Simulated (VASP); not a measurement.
# HfH3 (P6_3/mmc) in VASP: relaxation of volume and atoms at fixed shape with PBEsol

Aim: the relaxation of volume and atoms at fixed shape of HfH3 with PBEsol.

All numbers are computed with VASP 6.6.1; they aren't measurements. Logs are shortened: lines on timing, memory, paths and dates and some standing lists are left out, and cuts for length are marked.

## Step 1: The cell of the first run

The structure is hexagonal, space group P6_3/mmc (No. 194). The conventional cell has a = 4.749 Å, b = 4.749 Å, c = 3.203 Å, α = 90.00°, β = 90.00°, γ = 120.00°. Hf (site symmetry -6m2) has 12 H at 2.03 to 2.38 Å within 2.7 Å. H (site symmetry mm2) has 4 Hf at 2.03 to 2.38 Å and 8 H at 2.17 to 2.58 Å within 2.7 Å.

## Step 2: Relaxation of volume and atoms at fixed shape, PBEsol

The input, INCAR:

```
PREC = Accurate ; ENCUT = 500
EDIFF = 1E-7 ; ISMEAR = -1
SIGMA = 0.02 ; LREAL = F
LASPH = T ; NELM = 120
ALGO = Normal ; ISIF = 8
LWAVE = F ; LCHARG = F
GGA = PS ; IBRION = 2
NSW = 60 ; EDIFFG = -0.01
GGA_COMPAT = F ; NELMIN = 4
```

The input, KPOINTS:

```
Automatic mesh
0
Gamma
  5 5 6
```

The input, POSCAR:

```
HfH3
1.0
    4.7492680000      0.0000000000      0.0000000000
   -2.3746340000      4.1129867374      0.0000000000
    0.0000000000      0.0000000000      3.2032700000
Hf H
2 6
Direct
    0.6666666667      0.3333333333      0.2500000000
    0.3333333333      0.6666666667      0.7500000000
    0.3620360000      0.1810180000      0.7500000000
    0.8189820000      0.1810180000      0.7500000000
    0.8189820000      0.6379640000      0.7500000000
    0.6379640000      0.8189820000      0.2500000000
    0.1810180000      0.8189820000      0.2500000000
    0.1810180000      0.3620360000      0.2500000000
```

Potentials or basis: VASP PAW PBE potentials, release 64 (Hf_pv, H).

Started as:

```
$ cat potpaw_PBE.64/Hf_pv/POTCAR potpaw_PBE.64/H/POTCAR > POTCAR
$ mpirun -np 1 vasp_std > vasp.out
```

OUTCAR:

```text
PREC = Accurate
   ENCUT = 500
   EDIFF = 1E-7
   ISMEAR = -1
   LREAL = F
   LASPH = T
   NELM = 120
   ISIF = 8
   GGA = PS
   IBRION = 2
   NSW = 60
   EDIFFG = -0.01
   NELMIN = 4

 ion  position               nearest neighbor table
   1  0.667  0.333  0.250-   4 2.03   4 2.03   3 2.03   3 2.03   5 2.03   5 2.03   8 2.38   6 2.38
                             7 2.38   7 2.38   8 2.38   6 2.38   2 3.18   2 3.18   2 3.18   2 3.18
   2  0.333  0.667  0.750-   7 2.03   7 2.03   6 2.03   6 2.03   8 2.03   8 2.03   5 2.38   3 2.38
                             4 2.38   4 2.38   5 2.38   3 2.38   1 3.18   1 3.18   1 3.18   1 3.18
   3  0.362  0.181  0.750-   1 2.03   1 2.03   2 2.38   2 2.38
   4  0.819  0.181  0.750-   1 2.03   1 2.03   2 2.38   2 2.38
   5  0.819  0.638  0.750-   1 2.03   1 2.03   2 2.38   2 2.38
   6  0.638  0.819  0.250-   2 2.03   2 2.03   1 2.38   1 2.38
   7  0.181  0.819  0.250-   2 2.03   2 2.03   1 2.38   1 2.38
   8  0.181  0.362  0.250-   2 2.03   2 2.03   1 2.38   1 2.38

  LATTYP: Found a hexagonal cell.
 ALAT       =     4.7492680000
 C/A-ratio  =     0.6744765720

  Lattice vectors:

 A1 = (   4.7492680000,   0.0000000000,   0.0000000000)
 A2 = (  -2.3746340000,   4.1129867374,   0.0000000000)
 A3 = (   0.0000000000,   0.0000000000,   3.2032700000)

Analysis of symmetry for initial positions (statically):
=====================================================================
 Subroutine PRICEL returns:
 Original cell was already a primitive cell.

 Routine SETGRP: Setting up the symmetry group for a
 hexagonal supercell.

 Subroutine GETGRP returns: Found 24 space group operations
 (whereof 12 operations were pure point group operations)
 out of a pool of 24 trial point group operations.

The static configuration has the point symmetry D_3d.
 The point group associated with its full space group is D_6h.

Analysis of symmetry for dynamics (positions and initial velocities):
=====================================================================
 Subroutine PRICEL returns:
 Original cell was already a primitive cell.

 Routine SETGRP: Setting up the symmetry group for a
 hexagonal supercell.

 Subroutine GETGRP returns: Found 24 space group operations
 (whereof 12 operations were pure point group operations)
 out of a pool of 24 trial point group operations.

The dynamic configuration has the point symmetry D_3d.
 The point group associated with its full space group is D_6h.

 Subroutine INISYM returns: Found 24 space group operations
 (whereof 12 operations are pure point group operations),
 and found     1 'primitive' translations

----------------------------------------------------------------------------------------

                                     Primitive cell

  volume of cell :      62.5716

  direct lattice vectors                    reciprocal lattice vectors
     4.749268000  0.000000000  0.000000000     0.210558764  0.121566159  0.000000000
    -2.374634000  4.112986737  0.000000000     0.000000000  0.243132318  0.000000000
     0.000000000  0.000000000  3.203270000     0.000000000  0.000000000  0.312180990

  length of vectors
     4.749268000  4.749268000  3.203270000     0.243132318  0.243132318  0.312180990

  position of ions in fractional coordinates (direct lattice)
     0.666666667  0.333333333  0.250000000
     0.333333333  0.666666667  0.750000000
     0.362036000  0.181018000  0.750000000
     0.818982000  0.181018000  0.750000000
     0.818982000  0.637964000  0.750000000
     0.637964000  0.818982000  0.250000000
     0.181018000  0.818982000  0.250000000
     0.181018000  0.362036000  0.250000000

  ion indices of the primitive-cell ions
   primitive index   ion index
                 1           1
                 2           2
                 3           3
                 4           4
                 5           5
                 6           6
                 7           7
                 8           8

----------------------------------------------------------------------------------------

 KPOINTS: Automatic mesh

Automatic generation of k-mesh.
 Grid dimensions read from file:
 generate k-points for:    5    5    6

 Generating k-lattice:

  Cartesian coordinates                     Fractional coordinates (reciprocal lattice)
     0.042111753  0.024313232  0.000000000     0.200000000  0.000000000  0.000000000
     0.000000000  0.048626464  0.000000000     0.000000000  0.200000000  0.000000000
     0.000000000  0.000000000  0.052030165     0.000000000  0.000000000  0.166666667

  Length of vectors
     0.048626464  0.048626464  0.052030165

  Shift w.r.t. Gamma in fractional coordinates (k-lattice)
     0.000000000  0.000000000  0.000000000

 Subroutine IBZKPT returns following result:
 ===========================================

 Found     20 irreducible k-points:

 Following reciprocal coordinates:
            Coordinates               Weight
  0.000000  0.000000  0.000000      1.000000
  0.200000 -0.000000  0.000000      6.000000
  0.400000 -0.000000  0.000000      6.000000
  0.200000  0.200000  0.000000      6.000000
  0.400000  0.200000  0.000000      6.000000
  0.000000  0.000000  0.166667      2.000000
[... 12 lines left out ...]
  0.200000  0.200000  0.500000      6.000000
  0.400000  0.200000  0.500000      6.000000
   k-points           NKPTS =     20   k-points in BZ     NKDIM =     20   number of bands    NBANDS=     18
   number of dos      NEDOS =    301   number of ions     NIONS =      8
   total plane-waves  NPLWV =  31104
   dimension x,y,z NGX =    36 NGY =   36 NGZ =   24
   dimension x,y,z NGXF=    72 NGYF=   72 NGZF=   48
   ions per type =               2   6
   NGX,Y,Z   is equivalent  to a cutoff of  12.60, 12.60, 12.46 a.u.
   NGXF,Y,Z  is equivalent  to a cutoff of  25.20, 25.20, 24.91 a.u.
 SYSTEM =  unknown system
   PREC   = accura    normal or accurate (medium, high low for compatibility)
   ISTART =      0    job   : 0-new  1-cont  2-samecut
   ICHARG =      2    charge: 1-file 2-atom 10-const
   ISPIN  =      1    spin polarized calculation?
   LNONCOLLINEAR =      F non collinear calculations
   LSORBIT =      F    spin-orbit coupling
   LASPH  =      T    aspherical Exc in radial PAW
   ENCUT  =  500.0 eV  36.75 Ry    6.06 a.u.   8.66  8.66  5.84*2*pi/ulx,y,z
   NELM   =    120;   NELMIN=  4; NELMDL= -5     # of ELM steps
   EDIFF  = 0.1E-06   stopping-criterion for ELM
   LREAL  =      F    real-space projection
   EDIFFG = -.1E-01   stopping-criterion for IOM
   NSW    =     60    number of steps for IOM
   IBRION =      2    ionic relax: 0-MD 1-quasi-New 2-CG
   NFREE  =      1    steps in history (QN), initial steepest desc. (CG)
   ISIF   =      8    stress and relaxation
   ISYM   =      2    0-nonsym 1-usesym 2-fastsym
   POTIM  = 0.5000    time-step for ionic-motion
   TEBEG  =    0.0;   TEEND  =   0.0 temperature during run
   PSTRESS=    0.0 pullay stress
   NELECT =      26.0000    total number of electrons
   NUPDOWN=      -1.0000    fix difference up-down
   EMIN   =  10.00;   EMAX   =-10.00  energy-range for DOS
   EFERMI =   0.00;   METHOD = LEGACY
   ISMEAR =    -1;   SIGMA  =   0.02  broadening in eV -4-tet -1-fermi 0-gaus
   EFERMI_NEDOS =   21; number of points for ismear=-14 and -15
   IALGO  =     38    algorithm
   IMIX   =      4    mixing-type and parameters
     AMIX     =   0.40;   BMIX     =  1.00
     AMIX_MAG =   1.60;   BMIX_MAG =  1.00
  volume/ion in A,a.u.               =       7.82        52.78
  Fermi-wavevector in a.u.,A,eV,Ry     =   1.221631  2.308548 20.305099  1.492383
  Thomas-Fermi vector in A             =   2.356807
   LORBIT       =      0    0 simple, 1 ext, 2 COOP (PROOUT), +10 PAW based schemes
   GGA     = PS    functional components
   LHFCALC =     F    Hartree Fock is set to
   AEXX    =    0.0000 exact exchange contribution
   IVDW    =     0    specifies the selected vdW correction
   LEPSILON=     F    determine dielectric tensor
   LRPA    =     F    only Hartree local field effects (RPA)
 conjugate gradient relaxation of ions
 non-spin polarized calculation
  energy-cutoff  :      500.00
  volume of cell :       62.57
 maximum number of plane-waves:      1601
 NGX is ok and might be reduce to    36

--------------------------------------- Ionic step        1  -------------------------------------------

 number of electron      25.9999998 magnetization

 Free energy of the ion-electron system (eV)
  ---------------------------------------------------
  ext. energy  EPLUGINS =         0.00000000
  ---------------------------------------------------
  free energy    TOTEN  =       -43.06157473 eV

  energy without entropy =      -43.05771749  energy(sigma->0) =      -43.05964611

------------------------ aborting loop because EDIFF is reached ----------------------------------------

  FORCE on cell =-STRESS in cart. coord.  units (eV):
  Direction    XX          YY          ZZ          XY          YZ          ZX
  --------------------------------------------------------------------------------------
  -------------------------------------------------------------------------------------
  Total       -1.2938828     -1.2938828     -1.6390317      0.0000000      0.0000000     -0.0000000
  in kB      -33.1305002    -33.1305002    -41.9682055      0.0000000      0.0000000     -0.0000000
  external PRESSURE =     -36.0764020 kB  Pullay stress =       0.0000000 kB
[... 153 lines left out ...]
  energy  without entropy=      -43.0792103876  energy(sigma->0) =      -43.08108717

--------------------------------------- Ionic step        5  -------------------------------------------

 number of electron      25.9999996 magnetization

 Free energy of the ion-electron system (eV)
  ---------------------------------------------------
  ext. energy  EPLUGINS =         0.00000000
  ---------------------------------------------------
  free energy    TOTEN  =       -43.08582118 eV

  energy without entropy =      -43.08207004  energy(sigma->0) =      -43.08394561

 E-fermi :   4.5267     XC(G=0): -11.2199

 val. band max:        4.5211756659   @ k =   0.4000  -0.0000   0.3333
 cond. band min:       4.6633969102   @ k =   0.4000  -0.0000   0.5000
 fundamental gap:      0.1422212442
 Fermi energy:         4.5266550022

 k-point     1 :       0.0000    0.0000    0.0000
  band No.  band energies     occupation
      1     -26.6645      2.00000
      2     -26.6645      2.00000
      3     -26.3590      2.00000
      4     -26.2208      2.00000
      5     -26.2208      2.00000
      6     -26.1042      2.00000
[... 10 lines left out ...]
     17       7.4865      0.00000
     18       8.4213      0.00000
[... 432 lines left out ...]
  FREE ENERGIE OF THE ION-ELECTRON SYSTEM (eV)
  ---------------------------------------------------
  free  energy   TOTEN  =       -43.0858211822 eV

  energy  without entropy=      -43.0820700373  energy(sigma->0) =      -43.08394561

 reached required accuracy - stopping structural energy minimisation
```

It took 94 s on 1 thread of Intel Xeon 8481C, shared host; peak memory 0.19 GiB.

Results:

```yaml
Free_energy: -43.0858 eV
Relaxed_volume: 7.57 Å³/atom
Relaxed_cell: a = 4.698 Å, b = 4.698 Å, c = 3.169 Å, α = 90.00°, β = 90.00°, γ = 120.00°
Space_group_after_relaxing_to_0.1_Å: P6_3/mmc (No. 194)
Energy_gained_by_relaxing: 3.0 meV/atom
Ionic_steps: 5
Pressure_after_relaxing: 0.0 GPa
Band_gap_on_the_k_mesh: zero (bands 13 and 14 overlap by 3.80 eV)
```

Step by step:
```csv
step,energy change (eV),largest force (eV/Å),pressure (GPa),volume (Å³)
1,0.0000,0.0198,-3.61,62.57
2,-0.0191,0.0911,-0.11,60.99
3,-0.0191,0.0944,0.06,60.92
4,-0.0214,0.0704,0.04,60.83
5,-0.0242,0.0007,0.02,60.57
```

Final structure:
```
CELL_PARAMETERS angstrom
4.69808 0.00000 0.00000
-2.34904 4.06866 0.00000
0.00000 0.00000 3.16874
ATOMIC_POSITIONS crystal
Hf 0.66667 0.33333 0.25000
Hf 0.33333 0.66667 0.75000
H 0.35730 0.17865 0.75000
H 0.82135 0.17865 0.75000
H 0.82135 0.64270 0.75000
H 0.64270 0.82135 0.25000
H 0.17865 0.82135 0.25000
H 0.17865 0.35730 0.25000
```

Caveat: the PAW data sets were made with another functional, which shifts forces and pressure a little; spin-orbit coupling is left out, which moves the levels of the heavy elements.

The gap in the log of VASP goes by the Fermi energy; the results here count the filled bands.